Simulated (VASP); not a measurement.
Write the native input for VASP 6.6.1 that does the following.

| Item | Value |
| --- | --- |
| Task | single point |
| Functional | PBE |
| Potentials or basis | VASP PAW PBE potentials, release 64 (C, Br, N) |
| Cutoff | 600 eV |
| k mesh | 6 × 6 × 2 |
| Occupations | gaussian, width 0.1 eV |
| Spin | no spin polarisation |
| Dipole correction | no |
| Further INCAR settings | ALGO = Normal; EDIFF = 1e-06; NBANDS = 35 |

The structure of C3BrN lies in POSCAR:

```
C3BrN
1.0
    1.8206811979     -5.8613703278      0.0000000000
    1.8206811979      5.8613703278      0.0000000000
    0.0000000000      0.0000000000      8.8291762665
C Br N
6 2 2
Direct
    0.6415000000      0.3585000000      0.5611000000
    0.3585000000      0.6415000000      0.0611000000
    0.3585000000      0.6415000000      0.4389000000
    0.6415000000      0.3585000000      0.9389000000
    0.9165000000      0.0835000000      0.7500000000
    0.0835000000      0.9165000000      0.2500000000
    0.2534900000      0.7465100000      0.7500000000
    0.7465100000      0.2534900000      0.2500000000
    0.0000000000      0.0000000000      0.5000000000
    0.0000000000      0.0000000000      0.0000000000
```

The input as run:

INCAR

```
PREC     = Accurate       # precision mode
ENCUT    = 600            # plane-wave cutoff, eV
EDIFF    = 1E-6           # SCF threshold, eV
ISMEAR   = 0              # smearing method
SIGMA    = 0.1            # smearing width, eV
LREAL    = F              # projectors in reciprocal space
LASPH    = T              # aspherical terms in the spheres
NELM     = 120            # most SCF steps
ALGO     = Normal         # electronic algorithm
ISIF     = 2              # what is computed and relaxed
LWAVE    = F              # write WAVECAR
LCHARG   = F              # write CHGCAR
GGA      = PE             # functional
NBANDS   = 35             # bands
GGA_COMPAT= F
```

KPOINTS

```
Automatic mesh
0
Gamma
  6 6 2
```

Potentials or basis: VASP PAW PBE potentials, release 64 (C, Br, N).

Run with:

```bash
$ cat potpaw_PBE.64/C/POTCAR potpaw_PBE.64/Br/POTCAR potpaw_PBE.64/N/POTCAR > POTCAR
$ mpirun -np 1 vasp_std > vasp.out
```

It gave:

The pressure is -17.9 GPa. The largest force is 1.306 eV/Å and the band gap on the k mesh is zero (bands 24 and 25 overlap by 0.38 eV).

Caveat: the cell stands under tension; forces of over 1 eV/Å act on the atoms, so gaps and moduli don't describe the material at rest.

Run time: 8.3 min on 1 thread of Intel(R) Xeon(R) Processor (Emerald Rapids), with other jobs on the host, peak memory 0.54 GiB.
